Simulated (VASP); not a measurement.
Here is a VASP 6.6.1 calculation.

INCAR

```
  ALGO = Fast
  EDIFF = 1E-7
  ENCUT = 520
  GGA = PS
  ISIF = 2
  ISMEAR = 0
  LASPH = True
  LCHARG = True
  LELF = True
  LREAL = False
  LVHAR = True
  LWAVE = False
  NBANDS = 36
  NELM = 60
  PREC = Accurate
  SIGMA = 0.15
```

Contents of KPOINTS:

```
k-points
0
Gamma
  25 25 6
```

File POSCAR:

```
Mo
1.0
   -1.3711677094     -2.3749321384      0.0000000000
    1.3711677094     -2.3749321384      0.0000000000
    0.0000000000      0.0000000000     14.4682842839
Mo
4
Direct
    0.0000000000      0.0000000000      0.6028530113
    0.0000000000      0.0000000000      0.0861218588
    0.0000000000      0.0000000000      0.2583655763
    0.0000000000      0.0000000000      0.4306092938
```

Potentials or basis: VASP PAW PBE potentials, release 64 (Mo_sv).

Run with:

```bash
$ cat potpaw_PBE.64/Mo_sv/POTCAR > POTCAR
$ mpirun -np 1 vasp_std > vasp.out
```

(1) What does it give for the largest force?

(2) What does it give for the band gap on the k mesh?

(3) Predict the pressure.

Results:

(1) 0.581 eV/Å.

(2) zero (bands 28 and 29 overlap by 1.32 eV).

(3) -3.0 GPa.

Caveat: the cell differs from its parent crystal (the distance across one plane changed); the cell stands under tension; the PAW data sets were made with another functional, which shifts forces and pressure a little.

Cost: the PBEsol single point behind this (4 atoms in its input) took 9.3 min (wall time) on one MPI rank of Intel Xeon 6975P-C (Granite Rapids). The host was shared with other jobs, which can slow a run.
